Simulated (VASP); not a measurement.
A run of VASP 6.6.1 is set up as follows.

POSCAR

```
SnO2
1.0
    4.7380000000      0.0000000000      0.0000000000
    0.0000000000      4.7380000000      0.0000000000
    0.0000000000      0.0000000000      3.1865000000
Sn O
2 4
Direct
    0.5000000000      0.5000000000      0.5000000000
    0.0000000000      0.0000000000      0.0000000000
    0.8071000000      0.1929000000      0.5000000000
    0.6929000000      0.6929000000      0.0000000000
    0.1929000000      0.8071000000      0.5000000000
    0.3071000000      0.3071000000      0.0000000000
```

INCAR.step1

```
ALGO     = Normal         # electronic algorithm
EDIFF    = 1E-5           # SCF threshold, eV
ENCUT    = 520            # plane-wave cutoff, eV
GGA      = PE             # functional
ISIF     = 2              # what is computed and relaxed
ISMEAR   = -1             # smearing method
LASPH    = T              # aspherical terms in the spheres
LCHARG   = F              # write CHGCAR
LREAL    = F              # projectors in reciprocal space
LWAVE    = T              # write WAVECAR
NBANDS   = 35             # bands
NELM     = 100            # most SCF steps
PREC     = Accurate       # precision mode
SIGMA    = 0.05           # smearing width, eV
```

File INCAR.step2:

```
AEXX     = 0.5            # exact-exchange fraction
ALGO     = Normal         # electronic algorithm
EDIFF    = 1E-6           # SCF threshold, eV
ENCUT    = 520            # plane-wave cutoff, eV
ISIF     = 2              # what is computed and relaxed
ISMEAR   = -1             # smearing method
ISTART   = 1            
LASPH    = T              # aspherical terms in the spheres
LCHARG   = F              # write CHGCAR
LHFCALC  = T              # exact exchange
LMIXTAU  = T            
LREAL    = F              # projectors in reciprocal space
LWAVE    = F              # write WAVECAR
METAGGA  = R2SCAN         # meta-GGA
NBANDS   = 35             # bands
NELM     = 100            # most SCF steps
PREC     = Accurate       # precision mode
PRECFOCK = Fast         
SIGMA    = 0.05           # smearing width, eV
```

The input KPOINTS:

```
k-points
0
Gamma
  3 3 5
```

Potentials or basis: VASP PAW PBE potentials, release 64 (Sn_d, O).

Command:

```console
$ cat potpaw_PBE.64/Sn_d/POTCAR potpaw_PBE.64/O/POTCAR > POTCAR
$ cp INCAR.step1 INCAR
$ mpirun -np 1 vasp_std > vasp.out
$ cp INCAR.step2 INCAR
$ mpirun -np 1 vasp_std > vasp.out
```

Estimate the pressure.

-7.1 GPa.

Predict the largest force.

0.142 eV/Å.

What does it give for the band gap on the k mesh?

6.73 eV.

Forces on the atoms (eV/Å):
```
Sn   0.000  0.000  0.000
Sn   0.000  0.000  0.000
O   -0.101  0.101  0.000
O    0.101  0.101  0.000
O    0.101 -0.101  0.000
O   -0.101 -0.101  0.000
```

Caveat: the k points lie up to 0.44 Å⁻¹ apart; the PAW data sets were made with another functional, which shifts forces and pressure a little; spin-orbit coupling is left out, which moves the levels of the heavy elements.

Timing: the r2SCAN50 single point behind this (6 atoms in its input) needed 29 min on one MPI rank of Intel Xeon Platinum 8259CL (Skylake/Cascade Lake). The host was shared, so the time is rough.
